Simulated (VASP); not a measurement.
## CsCaMo3: single point with PBE

Crystal: CsCaMo3.

```
Cs Ca Mo
1.0
     5.03256    0.00000    0.00000
     0.00000    5.03256    0.00000
     0.00000    0.00000    5.03256
Cs Ca Mo
1 1 3
Cartesian
  0.0000 0.0000 0.0000
  2.5163 2.5163 2.5163
  0.0000 2.5163 2.5163
  2.5163 0.0000 2.5163
  2.5163 2.5163 0.0000
```

```
Program                 : VASP 6.6.1
Task                    : single point
Functional              : PBE
Potentials or basis     : VASP PAW PBE potentials, release 64 (Cs_sv, Ca_sv, Mo_sv)
Cutoff                  : 400 eV
k mesh                  : 7 × 7 × 7
Occupations             : fermi-dirac, width 0.1 eV
Spin                    : no spin polarisation
Dipole correction       : no
k mesh for the DOS      : 11 × 11 × 11
Occupations for the DOS : tetrahedron
Further INCAR settings  : ALGO = Normal; EDIFF = 1e-06; NBANDS = 38
```

```yaml
Valence_electrons_inside_the_program's_atomic_spheres: Cs 6.60; Ca 8.87; Mo 12.23
```

Levels at points of the mesh, in eV from the Fermi level:
```tsv
k point	band 28	band 29	band 30	band 31	band 32	band 33	band 34	band 35
(0.00, 0.00, 0.00)	-1.00	-1.00	-0.05	-0.05	-0.05	1.34	1.47	1.47
```

It took 2.6 min on 1 thread of Intel(R) Xeon(R) Processor (Emerald Rapids), with other jobs on the host, peak memory 0.31 GiB.

Caveat: spin-orbit coupling is left out, which moves the levels of the heavy elements.
